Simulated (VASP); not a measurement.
# Au: single point with r2SCAN

Crystal: Au.

```
CELL_PARAMETERS angstrom
-1.52678 1.52678 1.52678
1.52678 -1.52678 1.52678
1.52678 1.52678 -1.52678
ATOMIC_POSITIONS crystal
Au 0.00000 0.00000 0.00000
```

This isn't the form of Au at room conditions, which is fcc.

```json
{
  "Program": "VASP 6.6.1",
  "Task": "single point",
  "Functional": "r2SCAN",
  "Potentials or basis": "VASP PAW PBE potentials, release 64 (Au)",
  "Cutoff": "550 eV",
  "k mesh": "9 × 9 × 9",
  "Occupations": "fermi-dirac, width 0.1 eV",
  "Spin": "no spin polarisation"
}
```

| Quantity | Value |
| --- | --- |
| Pressure | 61.3 GPa |
| Band gap on the k mesh | zero (an odd number of electrons rules out a gap without spin polarisation) |

Levels at points of the mesh, in eV from the Fermi level:
```tsv
k point	band 3	band 4	band 5	band 6	band 7	band 8	band 9	band 10
(0.00, 0.00, 0.00)	-6.17	-6.17	-3.53	-3.53	17.43	17.43	17.43	28.54
```

It used 18 s of CPU time on 1 thread of Intel(R) Xeon(R) Processor (Emerald Rapids) (shared host).

Caveat: the cell stands under pressure; the PAW data sets were made with another functional, which shifts forces and pressure a little; spin-orbit coupling is left out, which moves the levels of the heavy elements.
